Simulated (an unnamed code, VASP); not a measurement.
**Two plane-wave programs on Ca3P2**

```
Ca P
1.0
     5.38255    0.64717    0.64717
     0.64717    5.38255    0.64717
     0.64717    0.64717    5.38255
Ca P
3 2
Cartesian
  0.6472 3.0149 3.0149
  3.0149 0.6472 3.0149
  3.0149 3.0149 0.6472
  0.0000 0.0000 0.0000
  3.3384 3.3384 3.3384
```

Alike in both runs: task single point; functional LDA; k mesh 8 × 8 × 8; occupations gaussian, width 0.03 eV; no spin polarisation.

|  | VASP | unnamed code |
| --- | --- | --- |
| version | VASP 6.6.1 | unnamed code |
| potentials or method | VASP PAW LDA potentials, release 64 (Ca_sv, P) | scalar-relativistic, plane waves, PAW |
| plane-wave cutoff (eV) | 520 | 420 |
| valence electrons in the cell | 40 | 40 |

|  | VASP | unnamed code | unnamed code less VASP |
| --- | --- | --- | --- |
| gap on the k mesh at the Fermi level (eV) | none | none | - |
| pressure (GPa) | -2.6 | -2.7 | -0.11 |
| traceless stress, the component that is largest in VASP (GPa) | -2.77 | -2.78 | -0.008 |

LDA's correlation is that of Perdew and Zunger in VASP and of Perdew and Wang (1992) in the unnamed code. A gap of «none» marks a metal or a gap that the smearing closes.
